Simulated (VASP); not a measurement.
Set up this calculation in VASP 6.6.1, as the native input.

```yaml
Task: electric field gradients
Functional: PBE
Potentials_or_basis: VASP PAW PBE potentials, release 64 (As)
Cutoff: 400 eV
k_mesh: 16 × 16 × 16
Occupations: fermi-dirac, width 0.05 eV
Spin: no spin polarisation
Dipole_correction: no
Further_INCAR_settings: ALGO = Normal; EDIFF = 1e-08; NBANDS = 8
```

The structure of As lies in POSCAR:

```
As
1.0
   -1.6671432180      1.6671432180      1.6839830485
    1.6671432180     -1.6671432180      1.6839830485
    1.6671432180      1.6671432180     -1.6839830485
As
1
Direct
    0.0000000000      0.0000000000      0.0000000000
```

This isn't the form of As at room conditions, which is rhombohedral.

This cell differs from its parent crystal: x and y stretched by -1 %, z held.

These files were run (other wordings do the same):

INCAR

```
  PREC = Accurate
  ENCUT = 400
  EDIFF = 1E-8
  ISMEAR = -1
  SIGMA = 0.05
  LREAL = F
  LASPH = T
  NELM = 120
  ALGO = Normal
  ISIF = 2
  LWAVE = F
  LCHARG = F
  GGA = PE
  LEFG = T
  NBANDS = 8
  GGA_COMPAT = F
```

KPOINTS

```
regular mesh
0
Gamma
  16 16 16
```

Potentials or basis: VASP PAW PBE potentials, release 64 (As).

Run with:

```bash
$ cat potpaw_PBE.64/As/POTCAR > POTCAR
$ mpirun -np 1 vasp_std > vasp.out
```

Results of the run:

```json
{"Pressure": "1.7 GPa", "Band gap on the k mesh": "zero (an odd number of electrons rules out a gap without spin polarisation)", "Largest electric field gradient by atom": "As +0.9 V/Å²"}
```

Caveat: the cell differs from its parent crystal (x and y stretched by -1 %, z held); without QUAD_EFG the Cq values of the log hold for a quadrupole moment of 1 mb, not for the nuclei; an odd number of electrons without spin polarisation forces a metal; a magnetic or distorted state may lie lower.

Wall time 31 s on 1 thread of Intel Xeon 8481C, with other jobs on the host, peak memory 0.15 GiB.
